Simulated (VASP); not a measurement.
# Nb2P5 (Pnma) in VASP: a series of runs, part 2 of 2

VASP 6.6.1. The steps go on from the part before.

## 3. Single point, PBEsol (16.43 Å³/atom)

This run uses another cell than the first one, of 16.43 Å³/atom.

The input, INCAR:

```
SYSTEM = Nb2P5
  ALGO = Normal
  EDIFF = 1E-7
  ENCUT = 520
  GGA = PS
  ISIF = 2
  ISMEAR = 0
  LASPH = .TRUE.
  LCHARG = .FALSE.
  LREAL = Auto
  LUSENCCL = .FALSE.
  LWAVE = .FALSE.
  NBANDS = 122
  NELM = 60
  PREC = Accurate
  SIGMA = 0.1
```

The input, KPOINTS:

```
k-points
0
G
  2 10 6
  0 0 0
```

The input, POSCAR:

```
Nb2P5
1.0
   16.9385276632      0.0000000000      0.0000000000
    0.0000000000      3.3963617017      0.0000000000
    0.0000000000      0.0000000000      7.9990228253
Nb P
8 20
Direct
    0.7738140499      0.2500000000      0.3268871941
    0.2261859501      0.7500000000      0.6731128059
    0.7261859501      0.7500000000      0.8268871941
    0.2738140499      0.2500000000      0.1731128059
    0.5954679110      0.2500000000      0.3356327843
    0.4045320890      0.7500000000      0.6643672157
    0.9045320890      0.7500000000      0.8356327843
    0.0954679110      0.2500000000      0.1643672157
    0.6862871942      0.7500000000      0.1537690772
    0.3137128058      0.2500000000      0.8462309228
    0.8137128058      0.2500000000      0.6537690772
    0.1862871942      0.7500000000      0.3462309228
    0.8150671559      0.2500000000      0.0031624234
    0.1849328441      0.7500000000      0.9968375766
    0.6849328441      0.7500000000      0.5031624234
    0.3150671559      0.2500000000      0.4968375766
    0.0405917619      0.2500000000      0.4616267280
    0.9594082381      0.7500000000      0.5383732720
    0.4594082381      0.7500000000      0.9616267280
    0.5405917619      0.2500000000      0.0383732720
    0.3838200447      0.7500000000      0.1842377056
    0.6161799553      0.2500000000      0.8157622944
    0.1161799553      0.2500000000      0.6842377056
    0.8838200447      0.7500000000      0.3157622944
    0.9783766598      0.7500000000      0.1188238544
    0.0216233402      0.2500000000      0.8811761456
    0.5216233402      0.2500000000      0.6188238544
    0.4783766598      0.7500000000      0.3811761456
```

Potentials or basis: VASP PAW PBE potentials, release 64 (Nb_sv, P).

Run with:

```bash
$ cat potpaw_PBE.64/Nb_sv/POTCAR potpaw_PBE.64/P/POTCAR > POTCAR
$ mpirun -np 1 vasp_std > vasp.out
```

It took 13 min on 1 × NVIDIA H100 80GB with 1 thread of AMD EPYC 7R13 (Zen 3), shared host; peak memory 2.5 GiB.

The run converged. Its results:

* Free energy: -221.1143 eV
* Pressure: -8.0 GPa
* Largest force: 0.022 eV/Å
* Band gap on the k mesh: zero (bands 102 and 103 overlap by 0.64 eV)

Forces on the atoms (eV/Å):
```
Nb  -0.014  0.000 -0.002
Nb   0.014  0.000  0.002
Nb   0.014  0.000 -0.002
Nb  -0.014  0.000  0.002
Nb   0.008  0.000  0.005
Nb  -0.008  0.000 -0.005
Nb  -0.008  0.000  0.005
Nb   0.008  0.000 -0.005
P    0.003  0.000  0.008
P   -0.003  0.000 -0.008
P   -0.003  0.000  0.008
P    0.003  0.000 -0.008
P    0.000  0.000 -0.009
P    0.000  0.000  0.009
P    0.000  0.000 -0.009
P    0.000  0.000  0.009
P   -0.012  0.000  0.019
P    0.012  0.000 -0.019
P    0.012  0.000  0.019
P   -0.012  0.000 -0.019
P    0.008  0.000 -0.010
P   -0.008  0.000  0.010
P   -0.008  0.000 -0.010
P    0.008  0.000  0.010
P   -0.007  0.000  0.012
P    0.007  0.000 -0.012
P    0.007  0.000  0.012
P   -0.007  0.000 -0.012
```

Levels at points of the mesh, in eV from the Fermi level:
```csv
k point,band 100,band 101,band 102,band 103,band 104,band 105
"(0.00, 0.00, 0.00)",-0.57,-0.53,-0.14,0.04,0.05,0.23
"(0.50, 0.00, 0.00)",-0.76,-0.48,-0.48,0.20,0.20,0.24
"(0.00, 0.50, 0.00)",-1.63,-0.01,-0.01,0.54,0.54,0.83
"(0.50, 0.50, 0.00)",-1.68,0.31,0.31,0.31,0.31,0.93
"(0.00, 0.00, 0.50)",-1.01,-0.46,-0.46,0.01,0.01,0.35
"(0.50, 0.00, 0.50)",-0.91,-0.60,-0.60,0.21,0.21,0.22
"(0.00, 0.50, 0.50)",-1.66,-0.37,-0.37,0.34,0.34,0.41
"(0.50, 0.50, 0.50)",-1.73,0.11,0.11,0.11,0.11,0.40
```

Caveat: the cell stands under tension; the PAW data sets were made with another functional, which shifts forces and pressure a little.

## 4. Relaxation of shape and atoms at fixed volume, PBEsol (14.57 Å³/atom)

This run uses another cell than the first one, of 14.57 Å³/atom.

The input, INCAR:

```
PREC = Accurate ; ENCUT = 600
EDIFF = 1E-7 ; ISMEAR = 0
SIGMA = 0.1 ; LREAL = Auto
LASPH = T ; NELM = 80
ALGO = Normal ; ISIF = 4
LWAVE = F ; LCHARG = F
GGA = PS ; IBRION = 2
NSW = 50 ; EDIFFG = -0.01
LUSENCCL = F
```

The input, KPOINTS:

```
regular mesh
0
Gamma
  2 10 6
```

The input, POSCAR:

```
Nb2P5
1.0
   16.3937987520      0.0000000000      0.0000000000
    0.0000000000      3.2262390154      0.0000000000
    0.0000000000      0.0000000000      7.7156475128
Nb P
8 20
Direct
    0.7737235068      0.2500000000      0.3274628733
    0.2262764932      0.7500000000      0.6725371267
    0.7262764932      0.7500000000      0.8274628733
    0.2737235068      0.2500000000      0.1725371267
    0.5953956031      0.2500000000      0.3355364716
    0.4046043969      0.7500000000      0.6644635284
    0.9046043969      0.7500000000      0.8355364716
    0.0953956031      0.2500000000      0.1644635284
    0.6850868629      0.7500000000      0.1489598530
    0.3149131371      0.2500000000      0.8510401470
    0.8149131371      0.2500000000      0.6489598530
    0.1850868629      0.7500000000      0.3510401470
    0.8157847948      0.2500000000      0.0088600555
    0.1842152052      0.7500000000      0.9911399445
    0.6842152052      0.7500000000      0.5088600555
    0.3157847948      0.2500000000      0.4911399445
    0.0407309935      0.2500000000      0.4595701762
    0.9592690065      0.7500000000      0.5404298238
    0.4592690065      0.7500000000      0.9595701762
    0.5407309935      0.2500000000      0.0404298238
    0.3841687066      0.7500000000      0.1848561239
    0.6158312934      0.2500000000      0.8151438761
    0.1158312934      0.2500000000      0.6848561239
    0.8841687066      0.7500000000      0.3151438761
    0.9787694963      0.7500000000      0.1192243968
    0.0212305037      0.2500000000      0.8807756032
    0.5212305037      0.2500000000      0.6192243968
    0.4787694963      0.7500000000      0.3807756032
```

Run with:

```bash
$ cat potpaw_PBE.64/Nb_sv/POTCAR potpaw_PBE.64/P/POTCAR > POTCAR
$ mpirun -np 1 vasp_std > vasp.out
```

Run time: 33 min. Hardware: 1 × NVIDIA H100 80GB with 1 thread of AMD EPYC 7R13 (Zen 3), shared host; peak memory 2.7 GiB.

Results (log left out):

```yaml
Free_energy: -220.9750 eV
Energy_gained_by_relaxing: 0.6 meV/atom
Ionic_steps: 8
Pressure_after_relaxing: 10.6 GPa
Largest_force_after_relaxing: 0.007 eV/Å
Band_gap_on_the_k_mesh: zero (bands 102 and 103 overlap by 0.59 eV)
```

Forces in eV/Å, atoms in the order of the input:
```
Nb   0.000  0.000  0.003
Nb   0.000  0.000 -0.003
Nb   0.000  0.000  0.003
Nb   0.000  0.000 -0.003
Nb  -0.007  0.000  0.003
Nb   0.007  0.000 -0.003
Nb   0.007  0.000  0.003
Nb  -0.007  0.000 -0.003
P   -0.005  0.000  0.004
P    0.005  0.000 -0.004
P    0.005  0.000  0.004
P   -0.005  0.000 -0.004
P    0.002  0.000  0.001
P   -0.002  0.000 -0.001
P   -0.002  0.000  0.001
P    0.002  0.000 -0.001
P   -0.004  0.000  0.000
P    0.004  0.000  0.000
P    0.004  0.000  0.000
P   -0.004  0.000  0.000
P   -0.005  0.000 -0.004
P    0.005  0.000  0.004
P    0.005  0.000 -0.004
P   -0.005  0.000  0.004
P   -0.001  0.000  0.002
P    0.001  0.000 -0.002
P    0.001  0.000  0.002
P   -0.001  0.000 -0.002
```

Step by step:
| step | energy change (eV) | largest force (eV/Å) | pressure (GPa) | volume (Å³) |
| --- | --- | --- | --- | --- |
| 1 | 0.0000 | 0.1698 | 11.10 | 408.08 |
| 2 | -0.0143 | 0.0884 | 10.73 | 408.08 |
| 3 | -0.0143 | 0.0940 | 10.72 | 408.08 |
| 4 | -0.0166 | 0.0338 | 10.64 | 408.08 |
| 5 | -0.0167 | 0.0190 | 10.65 | 408.08 |
| 6 | -0.0169 | 0.0103 | 10.65 | 408.08 |
| 7 | -0.0169 | 0.0147 | 10.65 | 408.08 |
| 8 | -0.0170 | 0.0073 | 10.65 | 408.08 |

Final structure:
```
Nb P
1.0
    16.42817    0.00000    0.00000
     0.00000    3.21386    0.00000
     0.00000    0.00000    7.72916
Nb P
8 20
Direct
  0.77360 0.25000 0.32761
  0.22640 0.75000 0.67239
  0.72640 0.75000 0.82761
  0.27360 0.25000 0.17239
  0.59543 0.25000 0.33551
  0.40457 0.75000 0.66449
  0.90457 0.75000 0.83551
  0.09543 0.25000 0.16449
  0.68474 0.75000 0.14740
  0.31526 0.25000 0.85260
  0.81526 0.25000 0.64740
  0.18474 0.75000 0.35260
  0.81598 0.25000 0.01060
  0.18402 0.75000 0.98940
  0.68402 0.75000 0.51060
  0.31598 0.25000 0.48940
  0.04080 0.25000 0.45889
  0.95920 0.75000 0.54111
  0.45920 0.75000 0.95889
  0.54080 0.25000 0.04111
  0.38435 0.75000 0.18498
  0.61565 0.25000 0.81502
  0.11565 0.25000 0.68498
  0.88435 0.75000 0.31502
  0.97883 0.75000 0.11930
  0.02117 0.25000 0.88070
  0.52117 0.25000 0.61930
  0.47883 0.75000 0.38070
```

Levels at points of the mesh, in eV from the Fermi level:
```tsv
k point	band 99	band 100	band 101	band 102	band 103	band 104	band 105	band 106
(0.00, 0.00, 0.00)	-0.68	-0.51	-0.28	0.02	0.12	0.34	0.46	0.47
(0.50, 0.00, 0.00)	-0.72	-0.72	-0.26	-0.26	0.28	0.28	0.49	0.49
(0.00, 0.50, 0.00)	-1.92	-1.92	-0.14	-0.14	0.52	0.52	0.76	0.76
(0.50, 0.50, 0.00)	-1.97	-1.97	0.22	0.22	0.22	0.22	0.99	0.99
(0.00, 0.00, 0.50)	-0.87	-0.87	-0.20	-0.20	0.09	0.09	0.49	0.49
(0.50, 0.00, 0.50)	-0.76	-0.76	-0.40	-0.40	0.35	0.35	0.45	0.45
(0.00, 0.50, 0.50)	-1.84	-1.84	-0.45	-0.45	0.30	0.30	0.35	0.35
(0.50, 0.50, 0.50)	-1.92	-1.92	0.07	0.07	0.07	0.07	0.37	0.37
```

Caveat: the PAW data sets were made with another functional, which shifts forces and pressure a little.

## 5. Summary

| task | cell | cutoff (eV) | gap on the mesh (eV) | pressure (GPa) | largest force (eV/Å) |
| --- | --- | --- | --- | --- | --- |
| single point | a = 16.754, b = 3.392, c = 7.932 Å, 28 atoms, atomic positions A | 520 | none | -5.2 | 0.02 |
| single point | a = 16.939, b = 3.396, c = 7.999 Å, 28 atoms, atomic positions B | 520 | none | -8.0 | 0.02 |
| relaxation of shape and atoms at fixed volume | relaxed from a = 16.394, b = 3.226, c = 7.716 Å, 28 atoms, atomic positions C | 600 | none | 10.6 | 0.01 |

Alike in all rows: level PBEsol; potentials or basis VASP PAW PBE potentials, release 64 (Nb_sv, P); no spin polarisation; k mesh 2 × 10 × 6; smearing gaussian 0.1 eV.

Caveats: the PAW data sets were made with another functional, which shifts forces and pressure a little; the cell stands under tension (at least some runs).

Absolute energies hang on the potentials; compare differences alone.
